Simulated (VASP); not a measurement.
# NaSnI3 in VASP: a series of runs

Runs on NaSnI3. Level: r2SCAN. Tasks: single point.

All numbers are computed with VASP 6.6.1; they aren't measurements. Logs are shortened: lines on timing, memory, paths and dates and some standing lists are left out, and cuts for length are marked.

## (1) The cell of the first run

It takes space group Pm-3m (No. 221, cubic). The conventional cell has a = 6.202 Å, b = 6.202 Å, c = 6.202 Å, α = 90.00°, β = 90.00°, γ = 90.00°. Within 5.8 Å of Na (site symmetry m-3m) lie 12 I at 4.39 Å and 8 Sn at 5.37 Å. Sn (site symmetry m-3m) has 6 I at 3.10 Å within 4.1 Å. Within 4.1 Å of I (site symmetry 4/mmm) lie 2 Sn at 3.10 Å.

## (2) Single point, r2SCAN

File POSCAR:

```
NaSnI3
1.0
    6.2015391289      0.0000000000      0.0000000000
    0.0000000000      6.2015391289      0.0000000000
    0.0000000000      0.0000000000      6.2015391289
Na Sn I
1 1 3
Direct
    0.0000000000      0.0000000000      0.0000000000
    0.5000000000      0.5000000000      0.5000000000
    0.5000000000      0.5000000000      0.0000000000
    0.5000000000      0.0000000000      0.5000000000
    0.0000000000      0.5000000000      0.5000000000
```

File INCAR.step1:

```
PREC = Accurate
ENCUT = 520
ISMEAR = 0
SIGMA = 0.01
LREAL = F
LASPH = T
NELM = 60
NBANDS = 29
GGA = PE
ALGO = Normal
EDIFF = 1E-4
LWAVE = T
LCHARG = F
```

File INCAR.step2:

```
PREC = Accurate
ENCUT = 520
EDIFF = 1E-6
ISMEAR = 0
SIGMA = 0.01
LREAL = F
LASPH = T
NELM = 60
ALGO = Normal
ISIF = 2
LWAVE = F
LCHARG = F
METAGGA = R2SCAN
LMIXTAU = T
NBANDS = 29
ISTART = 1
```

File KPOINTS:

```
Automatic mesh
0
Gamma
  4 4 4
```

Potentials or basis: VASP PAW PBE potentials, release 64 (Na_pv, Sn_d, I).

Command:

```sh
> cat potpaw_PBE.64/Na_pv/POTCAR potpaw_PBE.64/Sn_d/POTCAR potpaw_PBE.64/I/POTCAR > POTCAR
> cp INCAR.step1 INCAR
> mpirun -np 1 vasp_std > vasp.out
> cp INCAR.step2 INCAR
> mpirun -np 1 vasp_std > vasp.out
```

OUTCAR:

```text
PREC = Accurate
   ENCUT = 520
   EDIFF = 1E-6
   ISMEAR = 0
   LREAL = F
   LASPH = T
   NELM = 60
   ISIF = 2
   METAGGA = R2SCAN
   ISTART = 1

 ion  position               nearest neighbor table
   1  0.000  0.000  0.000-
   2  0.500  0.500  0.500-   3 3.10   4 3.10   5 3.10   3 3.10   4 3.10   5 3.10
   3  0.500  0.500  0.000-   2 3.10   2 3.10
   4  0.500  0.000  0.500-   2 3.10   2 3.10
   5  0.000  0.500  0.500-   2 3.10   2 3.10

  LATTYP: Found a simple cubic cell.
 ALAT       =     6.2015391289

  Lattice vectors:

 A1 = (   6.2015391289,   0.0000000000,   0.0000000000)
 A2 = (   0.0000000000,   6.2015391289,   0.0000000000)
 A3 = (   0.0000000000,   0.0000000000,   6.2015391289)

Analysis of symmetry for initial positions (statically):
=====================================================================
 Subroutine PRICEL returns:
 Original cell was already a primitive cell.

 Routine SETGRP: Setting up the symmetry group for a
 simple cubic supercell.

 Subroutine GETGRP returns: Found 48 space group operations
 (whereof 48 operations were pure point group operations)
 out of a pool of 48 trial point group operations.

The static configuration has the point symmetry O_h .

Analysis of symmetry for dynamics (positions and initial velocities):
=====================================================================
 Subroutine PRICEL returns:
 Original cell was already a primitive cell.

 Routine SETGRP: Setting up the symmetry group for a
 simple cubic supercell.

 Subroutine GETGRP returns: Found 48 space group operations
 (whereof 48 operations were pure point group operations)
 out of a pool of 48 trial point group operations.

The dynamic configuration has the point symmetry O_h .

 Subroutine INISYM returns: Found 48 space group operations
 (whereof 48 operations are pure point group operations),
 and found     1 'primitive' translations

----------------------------------------------------------------------------------------

                                     Primitive cell

  volume of cell :     238.5055

  direct lattice vectors                    reciprocal lattice vectors
     6.201539129  0.000000000  0.000000000     0.161250293  0.000000000  0.000000000
     0.000000000  6.201539129  0.000000000     0.000000000  0.161250293  0.000000000
     0.000000000  0.000000000  6.201539129     0.000000000  0.000000000  0.161250293

  length of vectors
     6.201539129  6.201539129  6.201539129     0.161250293  0.161250293  0.161250293

  position of ions in fractional coordinates (direct lattice)
     0.000000000  0.000000000  0.000000000
     0.500000000  0.500000000  0.500000000
     0.500000000  0.500000000  0.000000000
     0.500000000  0.000000000  0.500000000
     0.000000000  0.500000000  0.500000000

  ion indices of the primitive-cell ions
   primitive index   ion index
                 1           1
                 2           2
                 3           3
                 4           4
                 5           5

----------------------------------------------------------------------------------------

 KPOINTS: Automatic mesh

Automatic generation of k-mesh.
 Grid dimensions read from file:
 generate k-points for:    4    4    4

 Generating k-lattice:

  Cartesian coordinates                     Fractional coordinates (reciprocal lattice)
     0.040312573  0.000000000  0.000000000     0.250000000  0.000000000  0.000000000
     0.000000000  0.040312573  0.000000000     0.000000000  0.250000000  0.000000000
     0.000000000  0.000000000  0.040312573     0.000000000  0.000000000  0.250000000

  Length of vectors
     0.040312573  0.040312573  0.040312573

  Shift w.r.t. Gamma in fractional coordinates (k-lattice)
     0.000000000  0.000000000  0.000000000

 Subroutine IBZKPT returns following result:
 ===========================================

 Found     10 irreducible k-points:

 Following reciprocal coordinates:
            Coordinates               Weight
  0.000000  0.000000  0.000000      1.000000
  0.250000  0.000000  0.000000      6.000000
  0.500000  0.000000  0.000000      3.000000
  0.250000  0.250000  0.000000     12.000000
  0.500000  0.250000  0.000000     12.000000
  0.500000  0.500000  0.000000      3.000000
  0.250000  0.250000  0.250000      8.000000
  0.500000  0.250000  0.250000     12.000000
  0.500000  0.500000  0.250000      6.000000
  0.500000  0.500000  0.500000      1.000000
   k-points           NKPTS =     10   k-points in BZ     NKDIM =     10   number of bands    NBANDS=     29
   number of dos      NEDOS =    301   number of ions     NIONS =      5
   total plane-waves  NPLWV = 110592
   dimension x,y,z NGX =    48 NGY =   48 NGZ =   48
   dimension x,y,z NGXF=    96 NGYF=   96 NGZF=   96
   ions per type =               1   1   3
   NGX,Y,Z   is equivalent  to a cutoff of  12.87, 12.87, 12.87 a.u.
   NGXF,Y,Z  is equivalent  to a cutoff of  25.73, 25.73, 25.73 a.u.
 SYSTEM =  unknown system
   PREC   = accura    normal or accurate (medium, high low for compatibility)
   ISTART =      1    job   : 0-new  1-cont  2-samecut
   ICHARG =      0    charge: 1-file 2-atom 10-const
   ISPIN  =      1    spin polarized calculation?
   LNONCOLLINEAR =      F non collinear calculations
   LSORBIT =      F    spin-orbit coupling
   LASPH  =      T    aspherical Exc in radial PAW
   ENCUT  =  520.0 eV  38.22 Ry    6.18 a.u.  11.53 11.53 11.53*2*pi/ulx,y,z
   NELM   =     60;   NELMIN=  2; NELMDL=  0     # of ELM steps
   EDIFF  = 0.1E-05   stopping-criterion for ELM
   LREAL  =      F    real-space projection
   EDIFFG = 0.1E-04   stopping-criterion for IOM
   NSW    =      0    number of steps for IOM
   IBRION =     -1    ionic relax: 0-MD 1-quasi-New 2-CG
   NFREE  =      0    steps in history (QN), initial steepest desc. (CG)
   ISIF   =      2    stress and relaxation
   ISYM   =      2    0-nonsym 1-usesym 2-fastsym
   POTIM  = 0.5000    time-step for ionic-motion
   TEBEG  =    0.0;   TEEND  =   0.0 temperature during run
   PSTRESS=    0.0 pullay stress
   NELECT =      42.0000    total number of electrons
   NUPDOWN=      -1.0000    fix difference up-down
   EMIN   =  10.00;   EMAX   =-10.00  energy-range for DOS
   EFERMI =   0.00;   METHOD = LEGACY
   ISMEAR =     0;   SIGMA  =   0.01  broadening in eV -4-tet -1-fermi 0-gaus
   EFERMI_NEDOS =   21; number of points for ismear=-14 and -15
   IALGO  =     38    algorithm
   IMIX   =      4    mixing-type and parameters
     AMIX     =   0.40;   BMIX     =  1.00
     AMIX_MAG =   1.60;   BMIX_MAG =  1.00
  volume/ion in A,a.u.               =      47.70       321.90
  Fermi-wavevector in a.u.,A,eV,Ry     =   0.917611  1.734033 11.456232  0.842009
  Thomas-Fermi vector in A             =   2.042599
   LORBIT       =      0    0 simple, 1 ext, 2 COOP (PROOUT), +10 PAW based schemes
   METAGGA = R2SCAN    functional components
   LHFCALC =     F    Hartree Fock is set to
   AEXX    =    0.0000 exact exchange contribution
   IVDW    =     0    specifies the selected vdW correction
   LEPSILON=     F    determine dielectric tensor
   LRPA    =     F    only Hartree local field effects (RPA)
 non-spin polarized calculation
 Gauss-broadening in eV      SIGMA  =   0.01
  energy-cutoff  :      520.00
  volume of cell :      238.51
 maximum number of plane-waves:      6488
 NGX is ok and might be reduce to    48

 number of electron      42.0000005 magnetization

 Free energy of the ion-electron system (eV)
  ---------------------------------------------------
  ext. energy  EPLUGINS =         0.00000000
  ---------------------------------------------------
  free energy    TOTEN  =      -105.44332012 eV

  energy without entropy =     -105.44332012  energy(sigma->0) =     -105.44332012

 E-fermi :   2.4873     XC(G=0):  -7.2728

 val. band max:        2.4371342562   @ k =   0.5000   0.5000   0.5000
 cond. band min:       2.8524681710   @ k =   0.5000   0.5000   0.5000
 fundamental gap:      0.4153339148
 Fermi energy:         2.4873002492

 k-point     1 :       0.0000    0.0000    0.0000
  band No.  band energies     occupation
      1     -25.0274      2.00000
      2     -25.0274      2.00000
      3     -25.0274      2.00000
      4     -20.5572      2.00000
      5     -20.5572      2.00000
      6     -20.5300      2.00000
[... 21 lines left out ...]
     28       7.3443      0.00000
     29       7.3443      0.00000

 k-point     2 :       0.2500    0.0000    0.0000
  band No.  band energies     occupation
      1     -25.0274      2.00000
      2     -25.0274      2.00000
      3     -25.0274      2.00000
      4     -20.5572      2.00000
      5     -20.5563      2.00000
      6     -20.5300      2.00000
[... 21 lines left out ...]
     28       7.3139      0.00000
     29       7.4931      0.00000

 k-point     3 :       0.5000    0.0000    0.0000
  band No.  band energies     occupation
      1     -25.0274      2.00000
      2     -25.0274      2.00000
      3     -25.0274      2.00000
      4     -20.5572      2.00000
      5     -20.5554      2.00000
      6     -20.5301      2.00000
[... 21 lines left out ...]
     28       7.1030      0.00000
     29       7.1030      0.00000

 k-point     4 :       0.2500    0.2500    0.0000
  band No.  band energies     occupation
      1     -25.0274      2.00000
      2     -25.0274      2.00000
      3     -25.0274      2.00000
      4     -20.5568      2.00000
      5     -20.5559      2.00000
      6     -20.5301      2.00000
[... 149 lines left out ...]
     28       7.5791      0.00000
     29       8.4621      0.00000

 k-point     9 :       0.5000    0.5000    0.2500
  band No.  band energies     occupation
      1     -25.0274      2.00000
      2     -25.0274      2.00000
      3     -25.0274      2.00000
      4     -20.5554      2.00000
      5     -20.5545      2.00000
      6     -20.5303      2.00000
[... 21 lines left out ...]
     28       7.2609      0.00000
     29       8.4750      0.00000

 k-point    10 :       0.5000    0.5000    0.5000
  band No.  band energies     occupation
      1     -25.0274      2.00000
      2     -25.0274      2.00000
      3     -25.0274      2.00000
      4     -20.5545      2.00000
      5     -20.5545      2.00000
      6     -20.5303      2.00000
[... 21 lines left out ...]
     28       7.9302      0.00000
     29       8.0447      0.00000

------------------------ aborting loop because EDIFF is reached ----------------------------------------

  FORCE on cell =-STRESS in cart. coord.  units (eV):
  Direction    XX          YY          ZZ          XY          YZ          ZX
  --------------------------------------------------------------------------------------
  -------------------------------------------------------------------------------------
  Total       -0.0217706     -0.0217706     -0.0217706     -0.0000000     -0.0000000     -0.0000000
  in kB       -0.1462452     -0.1462452     -0.1462452     -0.0000000     -0.0000000     -0.0000000
  external PRESSURE =      -0.1462452 kB  Pullay stress =       0.0000000 kB

 VOLUME and BASIS-vectors are now :
 -----------------------------------------------------------------------------
  energy-cutoff  :      520.00
  volume of cell :      238.51
      direct lattice vectors                 reciprocal lattice vectors
     6.201539129  0.000000000  0.000000000     0.161250293  0.000000000  0.000000000
     0.000000000  6.201539129  0.000000000     0.000000000  0.161250293  0.000000000
     0.000000000  0.000000000  6.201539129     0.000000000  0.000000000  0.161250293

 POSITION                                       TOTAL-FORCE (eV/Angst)
 -----------------------------------------------------------------------------------
      0.00000      0.00000      0.00000         0.000000      0.000000      0.000000
      3.10077      3.10077      3.10077         0.000000      0.000000      0.000000
      3.10077      3.10077      0.00000         0.000000      0.000000      0.000000
      3.10077      0.00000      3.10077         0.000000      0.000000      0.000000
      0.00000      3.10077      3.10077         0.000000      0.000000      0.000000
 -----------------------------------------------------------------------------------
    total drift:                                0.000000     -0.000000     -0.000000

  FREE ENERGIE OF THE ION-ELECTRON SYSTEM (eV)
  ---------------------------------------------------
  free  energy   TOTEN  =      -105.4433201180 eV

  energy  without entropy=     -105.4433201180  energy(sigma->0) =     -105.44332012
```

Wall time 3 min (1 thread of Oxide Virtual Turin-like, shared host); peak memory 0.36 GiB.

Results:

```yaml
Free_energy: -105.4433 eV
Pressure: 0.0 GPa
Band_gap_on_the_k_mesh: 0.42 eV
```

Caveat: semilocal functionals underestimate gaps, and a narrow one can read as zero; the PAW data sets were made with another functional, which shifts forces and pressure a little; spin-orbit coupling is left out, which moves the levels of the heavy elements.

## (3) Single point, r2SCAN (uniaxial x strain -4.0%)

Changes to POSCAR since step 2:

```diff
@@ -2,3 +2,3 @@
 1.0
-    6.2015391289      0.0000000000      0.0000000000
+    5.9534775637      0.0000000000      0.0000000000
     0.0000000000      6.2015391289      0.0000000000
```

File INCAR.step1:

```
SYSTEM = NaSnI3
PREC = Accurate
ENCUT = 520
ISMEAR = -1
SIGMA = 0.02
LREAL = .False.
LASPH = .True.
NELM = 100
NBANDS = 29
GGA = PE
ALGO = Normal
EDIFF = 1E-4
LWAVE = .True.
LCHARG = .False.
```

File INCAR.step2:

```
SYSTEM = NaSnI3
PREC = Accurate
ENCUT = 520
EDIFF = 1E-6
ISMEAR = -1
SIGMA = 0.02
LREAL = .False.
LASPH = .True.
NELM = 100
ALGO = Normal
ISIF = 2
LWAVE = .False.
LCHARG = .False.
METAGGA = R2SCAN
LMIXTAU = .True.
NBANDS = 29
ISTART = 1
```

File KPOINTS:

```
Automatic mesh
0
Gamma
  4 4 4
  0 0 0
```

Potentials or basis: VASP PAW PBE potentials, release 64 (Na_pv, Sn_d, I).

Command:

```sh
> cat potpaw_PBE.64/Na_pv/POTCAR potpaw_PBE.64/Sn_d/POTCAR potpaw_PBE.64/I/POTCAR > POTCAR
> cp INCAR.step1 INCAR
> mpirun -np 1 vasp_std > vasp.out
> cp INCAR.step2 INCAR
> mpirun -np 1 vasp_std > vasp.out
```

Run time: 7.7 min. Hardware: 1 thread of Oxide Virtual Turin-like, shared host; peak memory 0.4 GiB.

The run converged. Its results:

```
Free energy            : -105.3848 eV
Pressure               : 0.8 GPa
Band gap on the k mesh : 0.07 eV
```

Stress tensor (GPa, compression positive):
```
2.06 0.00 0.00
0.00 0.17 0.00
0.00 0.00 0.17
```

Levels at points of the mesh, in eV from the valence-band top:
```
           k point  band 17  band 18  band 19  band 20  band 21  band 22  band 23  band 24  band 25  band 26
(0.00, 0.00, 0.00)    -2.99    -2.95    -2.92    -2.87    -2.87     0.81     3.85     3.95     3.97     3.97
(0.50, 0.00, 0.00)    -3.36    -3.13    -2.93    -2.93    -1.70     0.91     2.49     2.74     4.20     4.20
(0.00, 0.50, 0.00)    -3.25    -3.12    -2.92    -2.88    -2.09     0.78     2.35     2.82     4.30     4.33
(0.50, 0.50, 0.00)    -3.34    -3.27    -3.18    -2.30    -0.84     0.48     0.76     2.20     3.56     3.84
(0.00, 0.50, 0.50)    -3.23    -3.23    -3.18    -2.38    -1.18     0.62     0.62     2.28     3.75     3.92
(0.50, 0.50, 0.50)    -3.17    -2.37    -2.29    -2.29     0.00     0.07     0.07     0.41     1.19     5.14
```

Caveat: the cell differs from its parent crystal (uniaxial x strain -4.0%); semilocal functionals underestimate gaps, and a narrow one can read as zero; the PAW data sets were made with another functional, which shifts forces and pressure a little; spin-orbit coupling is left out, which moves the levels of the heavy elements. A k mesh can miss the band edges.

## (4) Single point, r2SCAN (epitaxial xy strain -1.0%)

Changes to POSCAR since step 3:

```diff
@@ -2,5 +2,5 @@
 1.0
-    5.9534775637      0.0000000000      0.0000000000
-    0.0000000000      6.2015391289      0.0000000000
-    0.0000000000      0.0000000000      6.2015391289
+    6.1395237376      0.0000000000      0.0000000000
+    0.0000000000      6.1395237376      0.0000000000
+    0.0000000000      0.0000000000      6.2159598417
 Na Sn I
```

File INCAR.step1:

```
SYSTEM = NaSnI3
PREC = Accurate
ENCUT = 520
ISMEAR = 0
SIGMA = 0.01
LREAL = .FALSE.
LASPH = .TRUE.
NELM = 60
NBANDS = 29
GGA = PE
ALGO = Normal
EDIFF = 1E-4
LWAVE = .TRUE.
LCHARG = .FALSE.
```

File INCAR.step2:

```
SYSTEM = NaSnI3
PREC = Accurate
ENCUT = 520
EDIFF = 1E-6
ISMEAR = 0
SIGMA = 0.01
LREAL = .FALSE.
LASPH = .TRUE.
NELM = 60
ALGO = Normal
ISIF = 2
LWAVE = .FALSE.
LCHARG = .FALSE.
METAGGA = R2SCAN
LMIXTAU = .TRUE.
NBANDS = 29
ISTART = 1
```

File KPOINTS:

```
Automatic mesh
0
G
  4 4 4
  0 0 0
```

Command:

```sh
> cat potpaw_PBE.64/Na_pv/POTCAR potpaw_PBE.64/Sn_d/POTCAR potpaw_PBE.64/I/POTCAR > POTCAR
> cp INCAR.step1 INCAR
> mpirun -np 1 vasp_std > vasp.out
> cp INCAR.step2 INCAR
> mpirun -np 1 vasp_std > vasp.out
```

Wall time 11 min (1 thread of Oxide Virtual Turin-like, shared host); peak memory 0.4 GiB.

It converged, with:

```yaml
Free_energy: -105.4361 eV
Pressure: 0.3 GPa
Band_gap_on_the_k_mesh: 0.26 eV
```

Stress tensor (GPa, compression positive):
```
 0.47  0.00  0.00
 0.00  0.47  0.00
 0.00  0.00 -0.01
```

Levels at points of the mesh, in eV from the valence-band top:
```csv
k point,band 17,band 18,band 19,band 20,band 21,band 22,band 23,band 24,band 25,band 26
"(0.00, 0.00, 0.00)",-2.76,-2.76,-2.69,-2.69,-2.68,1.00,4.12,4.12,4.16,4.16
"(0.50, 0.00, 0.00)",-3.08,-2.91,-2.72,-2.71,-1.81,0.97,2.52,2.96,4.39,4.52
"(0.50, 0.50, 0.00)",-3.07,-3.07,-2.99,-2.12,-0.84,0.75,0.75,2.36,3.78,4.01
"(0.00, 0.00, 0.50)",-3.06,-2.90,-2.70,-2.70,-1.92,0.93,2.48,2.99,4.52,4.58
"(0.50, 0.00, 0.50)",-3.06,-3.04,-2.99,-2.15,-0.93,0.71,0.78,2.39,3.83,4.12
"(0.50, 0.50, 0.50)",-2.98,-2.14,-2.14,-2.11,0.00,0.26,0.36,0.36,1.39,5.42
```

Caveat: the cell differs from its parent crystal (epitaxial xy strain -1.0%); semilocal functionals underestimate gaps, and a narrow one can read as zero; the PAW data sets were made with another functional, which shifts forces and pressure a little; spin-orbit coupling is left out, which moves the levels of the heavy elements.

## (5) Overview

| cell | smearing | gap on the mesh (eV) | pressure (GPa) |
| --- | --- | --- | --- |
| a = 6.202 Å, 5 atoms | gaussian 0.01 eV | 0.42 | 0.0 |
| a = 5.953, b = 6.202, c = 6.202 Å, 5 atoms | fermi-dirac 0.02 eV | 0.07 | 0.8 |
| a = 6.140, b = 6.140, c = 6.216 Å, 5 atoms | gaussian 0.01 eV | 0.26 | 0.3 |

Alike in all rows: task single point; level r2SCAN; potentials or basis VASP PAW PBE potentials, release 64 (Na_pv, Sn_d, I); no spin polarisation; k mesh 4 × 4 × 4; cutoff (eV) 520.

Caveats: semilocal functionals underestimate gaps, and a narrow one can read as zero; the PAW data sets were made with another functional, which shifts forces and pressure a little; spin-orbit coupling is left out, which moves the levels of the heavy elements.

Total energies depend on the potentials used, so only differences within one code and one set of settings carry meaning.
